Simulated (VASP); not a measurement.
# PbSe2 (I-42d) in VASP: single point with PBEsol

Aim: the single point of PbSe2 with PBEsol.

All numbers are computed with VASP 6.6.1; they aren't measurements. Logs are shortened: lines on timing, memory, paths and dates and some standing lists are left out, and cuts for length are marked.

### Step 1. The cell of the first run

The structure is tetragonal, space group I-42d (No. 122). Conventional cell: a = 6.211 Å, b = 6.211 Å, c = 9.721 Å, α = 90.00°, β = 90.00°, γ = 90.00°. Pb (site symmetry -4) has 4 Se at 2.42 Å within 3.2 Å. Se (site symmetry 2) has 2 Pb at 2.42 Å within 3.2 Å.

### Step 2. Single point, PBEsol

Contents of INCAR:

```
PREC     = Accurate       # precision mode
ENCUT    = 520            # plane-wave cutoff, eV
EDIFF    = 1E-6           # SCF threshold, eV
ISMEAR   = 0              # smearing method
SIGMA    = 0.1            # smearing width, eV
LREAL    = False          # projectors in reciprocal space
LASPH    = True           # aspherical terms in the spheres
NELM     = 80             # most SCF steps
ALGO     = Normal         # electronic algorithm
ISIF     = 2              # what is computed and relaxed
LWAVE    = False          # write WAVECAR
LCHARG   = True           # write CHGCAR
GGA      = PS             # functional
LELF     = True           # ELF
LVHAR    = True         
NBANDS   = 35             # bands
```

Contents of KPOINTS:

```
Automatic mesh
0
Gamma
  4 4 4
```

Contents of POSCAR:

```
PbSe2
1.0
   -3.1055701686      3.1055701686      4.8606750589
    3.1055701686     -3.1055701686      4.8606750589
    3.1055701686      3.1055701686     -4.8606750589
Pb Se
2 4
Direct
    0.0000000000      0.0000000000      0.0000000000
    0.7500000000      0.2500000000      0.5000000000
    0.3750000000      0.3502909784      0.4752909784
    0.6497090216      0.1250000000      0.0247090216
    0.8750000000      0.8997090216      0.5247090216
    0.1002909784      0.6250000000      0.9752909784
```

Potentials or basis: VASP PAW PBE potentials, release 64 (Pb_d, Se).

Run with:

```bash
cat potpaw_PBE.64/Pb_d/POTCAR potpaw_PBE.64/Se/POTCAR > POTCAR
mpirun -np 1 vasp_std > vasp.out
```

OUTCAR:

```text
PREC = Accurate
   ENCUT = 520
   EDIFF = 1E-6
   ISMEAR = 0
   LREAL = False
   LASPH = True
   NELM = 80
   ISIF = 2
   GGA = PS

 ion  position               nearest neighbor table
   1  0.000  0.000  0.000-   6 2.42   4 2.42   5 2.42   3 2.42   2 3.94   2 3.94   2 3.94   2 3.94

   2  0.750  0.250  0.500-   3 2.42   4 2.42   5 2.42   6 2.42   1 3.94   1 3.94   1 3.94   1 3.94

   3  0.375  0.350  0.475-   2 2.42   1 2.42
   4  0.650  0.125  0.025-   1 2.42   2 2.42
   5  0.875  0.900  0.525-   1 2.42   2 2.42
   6  0.100  0.625  0.975-   1 2.42   2 2.42

  LATTYP: Found a body centered tetragonal cell.
 ALAT       =     6.2111403372
 C/A-ratio  =     1.5651473948

  Lattice vectors:

 A1 = (  -3.1055701686,   3.1055701686,   4.8606750589)
 A2 = (   3.1055701686,  -3.1055701686,   4.8606750589)
 A3 = (   3.1055701686,   3.1055701686,  -4.8606750589)

Analysis of symmetry for initial positions (statically):
=====================================================================
 Subroutine PRICEL returns:
 Original cell was already a primitive cell.

 Routine SETGRP: Setting up the symmetry group for a
 body centered tetragonal supercell.

 Subroutine GETGRP returns: Found  8 space group operations
 (whereof  4 operations were pure point group operations)
 out of a pool of 16 trial point group operations.

The static configuration has the point symmetry S_4 .
 The point group associated with its full space group is D_2d.

Analysis of symmetry for dynamics (positions and initial velocities):
=====================================================================
 Subroutine PRICEL returns:
 Original cell was already a primitive cell.

 Routine SETGRP: Setting up the symmetry group for a
 body centered tetragonal supercell.

 Subroutine GETGRP returns: Found  8 space group operations
 (whereof  4 operations were pure point group operations)
 out of a pool of 16 trial point group operations.

The dynamic configuration has the point symmetry S_4 .
 The point group associated with its full space group is D_2d.

 Subroutine INISYM returns: Found  8 space group operations
 (whereof  4 operations are pure point group operations),
 and found     1 'primitive' translations

----------------------------------------------------------------------------------------

[... 88 lines left out ...]
   EDIFF  = 0.1E-05   stopping-criterion for ELM
   LREAL  =      F    real-space projection
   EDIFFG = 0.1E-04   stopping-criterion for IOM
   NSW    =      0    number of steps for IOM
   IBRION =     -1    ionic relax: 0-MD 1-quasi-New 2-CG
   NFREE  =      0    steps in history (QN), initial steepest desc. (CG)
   ISIF   =      2    stress and relaxation
   ISYM   =      2    0-nonsym 1-usesym 2-fastsym
   POTIM  = 0.5000    time-step for ionic-motion
   TEBEG  =    0.0;   TEEND  =   0.0 temperature during run
   PSTRESS=    0.0 pullay stress
   NELECT =      52.0000    total number of electrons
   NUPDOWN=      -1.0000    fix difference up-down
   EMIN   =  10.00;   EMAX   =-10.00  energy-range for DOS
   EFERMI =   0.00;   METHOD = LEGACY
   ISMEAR =     0;   SIGMA  =   0.10  broadening in eV -4-tet -1-fermi 0-gaus
   EFERMI_NEDOS =   21; number of points for ismear=-14 and -15
   IALGO  =     38    algorithm
   IMIX   =      4    mixing-type and parameters
     AMIX     =   0.40;   BMIX     =  1.00
     AMIX_MAG =   1.60;   BMIX_MAG =  1.00
  volume/ion in A,a.u.               =      31.25       210.90
  Fermi-wavevector in a.u.,A,eV,Ry     =   1.067570  2.017414 15.506625  1.139705
  Thomas-Fermi vector in A             =   2.203190
   LORBIT       =      0    0 simple, 1 ext, 2 COOP (PROOUT), +10 PAW based schemes
   GGA     = PS    functional components
   LHFCALC =     F    Hartree Fock is set to
   AEXX    =    0.0000 exact exchange contribution
   IVDW    =     0    specifies the selected vdW correction
   LEPSILON=     F    determine dielectric tensor
   LRPA    =     F    only Hartree local field effects (RPA)
 non-spin polarized calculation
 Gauss-broadening in eV      SIGMA  =   0.10
  energy-cutoff  :      520.00
  volume of cell :      187.52
 maximum number of plane-waves:      5090
 NGX is ok and might be reduce to    50
   NGX = 25   NGY = 25   NGZ = 25

 number of electron      52.0000003 magnetization

 Free energy of the ion-electron system (eV)
  ---------------------------------------------------
  ext. energy  EPLUGINS =         0.00000000
  ---------------------------------------------------
  free energy    TOTEN  =       -20.92788842 eV

  energy without entropy =      -20.92788842  energy(sigma->0) =      -20.92788842

 E-fermi :   2.9252     XC(G=0):  -8.6594

 val. band max:        2.4545365505   @ k =   0.0000   0.0000   0.0000
 cond. band min:       3.7205219084   @ k =   0.0000   0.0000   0.0000
 fundamental gap:      1.2659853580
 Fermi energy:         2.9251778960

 k-point     1 :       0.0000    0.0000    0.0000
  band No.  band energies     occupation
      1     -15.0210      2.00000
      2     -14.8651      2.00000
      3     -14.8651      2.00000
      4     -14.7061      2.00000
      5     -14.5729      2.00000
      6     -14.5729      2.00000
[... 483 lines left out ...]
     34       9.2542      0.00000
     35       9.7628      0.00000

------------------------ aborting loop because EDIFF is reached ----------------------------------------

  FORCE on cell =-STRESS in cart. coord.  units (eV):
  Direction    XX          YY          ZZ          XY          YZ          ZX
  --------------------------------------------------------------------------------------
  -------------------------------------------------------------------------------------
  Total       19.5381086     19.5381086     13.1162821      0.0000000     -0.0000000      0.0000000
  in kB      166.9374705    166.9374705    112.0681128      0.0000000     -0.0000000      0.0000000
  external PRESSURE =     148.6476846 kB  Pullay stress =       0.0000000 kB

 VOLUME and BASIS-vectors are now :
 -----------------------------------------------------------------------------
  energy-cutoff  :      520.00
  volume of cell :      187.52
      direct lattice vectors                 reciprocal lattice vectors
    -3.105570169  3.105570169  4.860675059     0.000000000  0.161001031  0.102866370
     3.105570169 -3.105570169  4.860675059     0.161001031  0.000000000  0.102866370
     3.105570169  3.105570169 -4.860675059     0.161001031  0.161001031  0.000000000

 POSITION                                       TOTAL-FORCE (eV/Angst)
 -----------------------------------------------------------------------------------
      0.00000      0.00000      0.00000        -0.000000      0.000000      0.000000
      0.00000      3.10557      2.43034        -0.000000      0.000000     -0.000000
      1.39931      1.55279      1.21517         3.251766     -0.000000      0.000000
     -1.55279      1.70626      3.64551        -0.000000     -3.251766     -0.000000
      1.70626      1.55279      6.07584        -3.251766      0.000000     -0.000000
      4.65836      1.39931     -1.21517        -0.000000      3.251766      0.000000
 -----------------------------------------------------------------------------------
    total drift:                               -0.000001     -0.000001     -0.000001

  FREE ENERGIE OF THE ION-ELECTRON SYSTEM (eV)
  ---------------------------------------------------
  free  energy   TOTEN  =       -20.9278884184 eV

  energy  without entropy=      -20.9278884184  energy(sigma->0) =      -20.92788842
```

OSZICAR:

```text
N       E                     dE             d eps       ncg     rms          rms(c)
DAV:   1     0.529197092688E+03    0.52920E+03   -0.22707E+04   910   0.143E+03
DAV:   2     0.463327863509E+02   -0.48286E+03   -0.46438E+03   927   0.371E+02
DAV:   3    -0.185904714794E+02   -0.64923E+02   -0.63930E+02  1168   0.160E+02
DAV:   4    -0.217248326628E+02   -0.31344E+01   -0.31181E+01  1092   0.376E+01
DAV:   5    -0.218443716555E+02   -0.11954E+00   -0.11948E+00  1372   0.794E+00    0.826E+00
DAV:   6    -0.210373082932E+02    0.80706E+00   -0.10260E+00  1233   0.150E+01    0.533E+00
DAV:   7    -0.209353923827E+02    0.10192E+00   -0.74552E-01  1428   0.595E+00    0.144E+00
DAV:   8    -0.209276174996E+02    0.77749E-02   -0.90083E-02  1395   0.362E+00    0.752E-01
DAV:   9    -0.209279437108E+02   -0.32621E-03   -0.76277E-03  1244   0.689E-01    0.125E-01
DAV:  10    -0.209277934349E+02    0.15028E-03   -0.10865E-03  1457   0.391E-01    0.652E-02
DAV:  11    -0.209278863525E+02   -0.92918E-04   -0.26482E-04  1294   0.148E-01    0.162E-02
DAV:  12    -0.209278858697E+02    0.48280E-06   -0.16836E-05  1326   0.530E-02    0.698E-03
DAV:  13    -0.209278885888E+02   -0.27191E-05   -0.85075E-06   945   0.186E-02    0.279E-03
DAV:  14    -0.209278884184E+02    0.17043E-06   -0.39523E-07   576   0.614E-03
   1 F= -.20927888E+02 E0= -.20927888E+02  d E =-.211583E-12
```

stdout:

```text
POSCAR found type information on POSCAR PbSe
 POSCAR found :  2 types and       6 ions
 scaLAPACK will be used
 -----------------------------------------------------------------------------
|                                                                             |
|                                                                             |
|     You enforced a specific xc type in the INCAR file but a different       |
|     I HOPE YOU KNOW WHAT YOU ARE DOING!                                     |
|                                                                             |
 -----------------------------------------------------------------------------

 LDA part: xc-table for (Slater+PW92), standard interpolation
 POSCAR, INCAR and KPOINTS ok, starting setup
 FFT: planning ... GRIDC
 FFT: planning ... GRID_SOFT
 FFT: planning ... GRID
 WAVECAR not read
 entering main loop
```

Run time: 86 s. Hardware: 1 thread of Intel Xeon Platinum 8488C (Sapphire Rapids), shared host; peak memory 0.37 GiB.

Results:

* Free energy: -20.9279 eV
* Pressure: 14.9 GPa
* Largest force: 3.252 eV/Å
* Band gap on the k mesh: 1.27 eV, direct

Forces in eV/Å, atoms in the order of the input:
```
Pb   0.000  0.000  0.000
Pb   0.000  0.000  0.000
Se   3.252  0.000  0.000
Se   0.000 -3.252  0.000
Se  -3.252  0.000  0.000
Se   0.000  3.252  0.000
```

Stress tensor (GPa, compression positive):
```
16.69  0.00  0.00
 0.00 16.69  0.00
 0.00  0.00 11.21
```

Caveat: the PAW data sets were made with another functional, which shifts forces and pressure a little; spin-orbit coupling is left out, which moves the levels of the heavy elements.
